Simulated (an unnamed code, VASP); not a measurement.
## CeO2 in VASP and in the unnamed code

Contents of POSCAR:

```
CeO2
1.0
    0.0000000000      2.7682289591      2.7682289591
    2.7682289591      0.0000000000      2.7682289591
    2.7682289591      2.7682289591      0.0000000000
Ce O
1 2
Direct
    0.0000000000      0.0000000000      0.0000000000
    0.2500000000      0.2500000000      0.2500000000
    0.7500000000      0.7500000000      0.7500000000
```

File INCAR.step1:

```
ALGO = Normal
EDIFF = 1E-4
ENCUT = 520
GGA = PE
ISMEAR = -1
LASPH = T
LCHARG = F
LREAL = F
LWAVE = T
NBANDS = 19
NELM = 60
PREC = Accurate
SIGMA = 0.1
```

Contents of INCAR.step2:

```
ALGO = Normal
EDIFF = 1E-6
ENCUT = 520
ISIF = 2
ISMEAR = -1
ISTART = 1
LASPH = T
LCHARG = F
LMIXTAU = T
LREAL = F
LWAVE = F
METAGGA = R2SCAN
NBANDS = 19
NELM = 60
PREC = Accurate
SIGMA = 0.1
```

Contents of KPOINTS:

```
k-points
0
Gamma
  11 11 11
```

Input for the unnamed code:

```yaml
crystal:
  lattice:
    - [0.0, 2.768228959087, 2.768228959087]
    - [2.768228959087, 0.0, 2.768228959087]
    - [2.768228959087, 2.768228959087, 0.0]
  atoms:
    - { symbol: Ce, position: [0, 0, 0] }
    - { symbol: O, position: [0.25, 0.25, 0.25] }
    - { symbol: O, position: [0.75, 0.75, 0.75] }
kpoints:
  mp_grid: { grid: [11, 11, 11] }
hamiltonian:
  xc: r2scan
  pseudopotentials: { kind: paw, source: dft }
scf:
  occupations: { method: fermi_dirac, width: 0.1 }
  convergence: { dr2_threshold: "1e-9 eV" }
  max_iter: 300
output:
  forces: true
  stress: true
basis:
  xc_grid: 2
```

Alike in both runs: task single point; functional r2SCAN; k mesh 11 × 11 × 11; occupations fermi-dirac, width 0.1 eV; no spin polarisation.

|  | VASP | unnamed code |
| --- | --- | --- |
| version | VASP 6.6.1 | unnamed-code development build |
| potentials or method | VASP PAW PBE potentials, release 64 (Ce, O), cutoff 520 eV | plane waves |
| valence electrons in the cell | 24 | 24 |

```csv
,VASP,unnamed code,unnamed code less VASP
gap on the k mesh at the Fermi level (eV),1.99,2.07,+0.076
```

VASP's potentials were made for PBE, not for r2SCAN. The unnamed code's warnings: stress scf threshold loose.

Spin-orbit coupling is off throughout.

Command: `mpirun -np 1 vasp_std > vasp.out`.
